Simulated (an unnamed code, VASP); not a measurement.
## Nb4N: VASP beside the unnamed code

The input INCAR:

```
ALGO = Normal ; EDIFF = 1E-7
EDIFFG = -0.04 ; ENCUT = 600
GGA = PE ; IBRION = 2
ISIF = 3 ; ISMEAR = 0
LASPH = T ; LCHARG = F
LREAL = F ; LWAVE = F
NELM = 100 ; NSW = 90
PREC = Accurate ; SIGMA = 0.1
```

File KPOINTS:

```
k-points
0
Gamma
  4 4 4
```

The input POSCAR:

```
Nb4N
1.0
   -2.9240572900      2.9240572900      2.9240572900
    2.9240572900     -2.9240572900      2.9240572900
    2.9240572900      2.9240572900     -2.9240572900
Nb N
4 1
Direct
    0.0000000000      0.0000000000      0.7463128600
    0.7463128600      0.0000000000      0.0000000000
    0.0000000000      0.7463128600      0.0000000000
    0.2536871400      0.2536871400      0.2536871400
    0.0000000000      0.0000000000      0.0000000000
```

Input for the unnamed code:

```yaml
crystal:
  lattice:
    - [-2.92405729, 2.92405729, 2.92405729]
    - [2.92405729, -2.92405729, 2.92405729]
    - [2.92405729, 2.92405729, -2.92405729]
  atoms:
    - { symbol: Nb, position: [0.0, 0.0, 0.74631286] }
    - { symbol: Nb, position: [0.74631286, 0.0, 0.0] }
    - { symbol: Nb, position: [0.0, 0.74631286, 0.0] }
    - { symbol: Nb, position: [0.25368714, 0.25368714, 0.25368714] }
    - { symbol: "N", position: [0.0, 0.0, 0.0] }
basis:
  ecutwfc: 420
kpoints:
  mp_grid: { grid: [4, 4, 4] }
hamiltonian:
  xc: pbe
scf:
  occupations: { method: gaussian, width: 0.1 }
  lower_state_search: "off"
output:
  forces: true
  stress: true
  eigenvalues: true
relax:
  adjacent_minimum: "off"
  f_tol: 0.04
  max_steps: 70
  cell: { stress_tol: 0.4 }
```

Change from the starting cell: species swapped into the H4C type (I-43m, No. 217).

Alike in both runs: task relaxation of cell and atoms; functional PBE; k mesh 4 × 4 × 4; occupations gaussian, width 0.1 eV; no spin polarisation.

```csv
,VASP,unnamed code
version,VASP 6.6.1,unnamed code
potentials or method,"VASP PAW PBE potentials, release 64 (Nb_sv, N), cutoff 600 eV","scalar-relativistic, plane waves, PAW"
valence electrons in the cell,57,57
```

VASP gave:

- gap on the k mesh at the Fermi level, each at its own relaxed structure (eV): none
- relaxed volume (Å³/atom): 16.28
- relaxed cell length with the largest relative difference (Å): 4.729

Q: Estimate the unnamed code's values.

A: gap on the k mesh at the Fermi level, each at its own relaxed structure (eV): none; relaxed volume (Å³/atom): 16.29; relaxed cell length with the largest relative difference (Å): 4.730.

A gap of «none» marks a metal or a gap that the smearing closes.

The k mesh is coarse, so the values compare programs but aren't converged. Noted on VASP's run: the volume moved by over 15 %.

Cost of the runs:

|  | VASP | unnamed code |
| --- | --- | --- |
| wall time | not given | 33 s |
| run on | 1 core | 1 thread |
| processor | Intel Xeon Platinum 8259CL (Skylake/Cascade Lake) | Arm Neoverse V1 |
| launch command | `mpirun -np 1 vasp_std > vasp.out` | `dft run input.yaml --threads 1 --pin off --max-ram 2048MiB --backend cpu --events-out ev --progress --plain --runs-dir out` |

Each run was timed once on a host shared with other jobs, which can slow it. The unnamed code's time covers its whole relaxation, of 11 steps. The unnamed code was a development build.
